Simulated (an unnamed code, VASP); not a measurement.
Sr in VASP and in the unnamed code

```
Sr
1.0
     4.26498    0.00000    0.00000
    -2.13249    3.69358    0.00000
     0.00000    0.00000    7.02361
Sr
2
Direct
  0.33333 0.66667 0.25000
  0.66667 0.33333 0.75000
```

Alike in both runs: functional PBE; k mesh 11 × 11 × 6; occupations fermi-dirac, width 0.05 eV; no spin polarisation.

The unnamed code relaxed the structure, and its values are those at the end. VASP's run is a single point on that final structure, the one shown.

|  | VASP | unnamed code |
| --- | --- | --- |
| version | VASP 6.6.1 | unnamed code |
| potentials or method | VASP PAW PBE potentials, release 64 (Sr_sv), cutoff 520 eV | all-electron LAPW, scalar-relativistic |

|  | VASP | unnamed code | unnamed code less VASP |
| --- | --- | --- | --- |
| pressure (GPa) | 0.0 | 0.0 | -0.01 |

The unnamed code ran all-electron here, and VASP with PAW potentials.

Time and hardware:

|  | VASP | unnamed code |
| --- | --- | --- |
| wall time | not given | 24 s |
| run on | 1 core | 1 thread |
| processor | Intel Xeon 8259CL | Arm Neoverse N1 |
| launch command | `mpirun -np 1 vasp_std > vasp.out` | `dft run input.yaml --threads 1 --pin off --max-ram 3072MiB --backend cpu --events-out ev --progress --plain --runs-dir out` |

Each run was timed once on a shared host, so it is rough. The unnamed code's time covers its whole relaxation, of 2 steps. The unnamed code was a development build.
